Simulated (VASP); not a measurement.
A run of VASP 6.6.1 is set up as follows.

File INCAR:

```
  ALGO = Normal
  EDIFF = 1E-6
  EDIFFG = -0.01
  ENCUT = 600
  GGA = PE
  IBRION = 2
  ISIF = 3
  ISMEAR = 0
  LASPH = True
  LCHARG = False
  LREAL = False
  LWAVE = False
  NELM = 100
  NSW = 100
  PREC = Accurate
  SIGMA = 0.1
```

File KPOINTS:

```
k-points
0
Gamma
  12 12 12
```

Contents of POSCAR:

```
Hf2H
1.0
    2.4710965983      1.4266882862      2.3024658425
   -2.4710965983      1.4266882862      2.3024658425
    0.0000000000     -2.8533765724      2.3024658425
Hf H
2 1
Direct
    0.7704916604      0.7704916604      0.7704916604
    0.2295083396      0.2295083396      0.2295083396
    0.5000000000      0.5000000000      0.5000000000
```

Potentials or basis: VASP PAW PBE potentials, release 64 (Hf_pv, H).

Run with:

```sh
$ cat potpaw_PBE.64/Hf_pv/POTCAR potpaw_PBE.64/H/POTCAR > POTCAR
$ mpirun -np 1 vasp_std > vasp.out
```

Task: What does it give for the band gap on the k mesh?

Result: Zero (an odd number of electrons rules out a gap without spin polarisation).

Task: What does it give for the space group after relaxing (to 0.1 Å)?

Result: R-3m (No. 166).

Final structure:
```yaml
crystal:
  lattice:
    - [2.48076, 1.43227, 2.28948]
    - [-2.48076, 1.43227, 2.28948]
    - [0.00000, -2.86454, 2.28948]
  atoms:
    - { symbol: Hf, position: [0.77022, 0.77022, 0.77022] }
    - { symbol: Hf, position: [0.22978, 0.22978, 0.22978] }
    - { symbol: H, position: [0.50000, 0.50000, 0.50000] }
```

Caveat: spin-orbit coupling is left out, which moves the levels of the heavy elements.

Timing: the PBE cell relaxation behind this (3 atoms in its input) needed 3.8 min (wall time) on one MPI rank of Intel Xeon 6975P-C (Granite Rapids). The host was shared with other jobs, which can slow a run.
